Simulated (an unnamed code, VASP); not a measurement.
One calculation of TaSi4W, two programs

```xyz
6
Lattice="0.0000 3.4444 3.4444 3.4444 0.0000 3.4444 3.4444 3.4444 0.0000" Properties=species:S:1:pos:R:3 pbc="T T T"
Ta    1.7222    1.7222    1.7222
Si    4.3079    2.5808    2.5808
Si    2.5808    4.3079    2.5808
Si    4.3079    4.3079    4.3079
Si    2.5808    2.5808    4.3079
W     0.0000    0.0000    0.0000
```

Change from the starting cell: species swapped into the CaInCu4 type (F-43m, No. 216).

Alike in both runs: functional PBE; k mesh 4 × 4 × 4; occupations gaussian, width 0.2 eV; no spin polarisation.

The unnamed code relaxed the structure, and its values are those at the end. VASP's run is a single point on that final structure, the one shown.

|  | VASP | unnamed code |
| --- | --- | --- |
| version | VASP 6.6.1 | unnamed code |
| potentials or method | VASP PAW PBE potentials, release 64 (Ta_pv, Si, W_sv) | scalar-relativistic, plane waves, PAW |
| plane-wave cutoff (eV) | 500 | 420 |
| valence electrons in the cell | 41 | 43 |

|  | VASP | unnamed code | unnamed code less VASP |
| --- | --- | --- | --- |
| gap on the k mesh at the Fermi level (eV) | none | none | - |
| pressure (GPa) | -0.3 | -0.3 | +0.02 |
| rms of the force components (eV/Å) | 0.009 | 0.009 | +0.0004 |

A gap of «none» marks a metal or a gap that the smearing closes. VASP's potentials hold 41 valence electrons a cell and the unnamed code's 43, so a difference there can come from the potentials and not from the codes.

The k mesh is coarse, so the values compare programs but aren't converged. Spin-orbit coupling is off throughout.

Time and hardware:

- unnamed code: 10 s of wall time on 1 thread of an Intel Xeon at 2.7 GHz, started by `dft run input.yaml --threads 1 --pin off --max-ram 2560MiB --backend cpu --events-out ev --progress --plain --runs-dir out`.

Each run was timed once on a shared host, so it is rough. The unnamed code's time covers its whole relaxation, of 4 steps. The unnamed code was a development build.
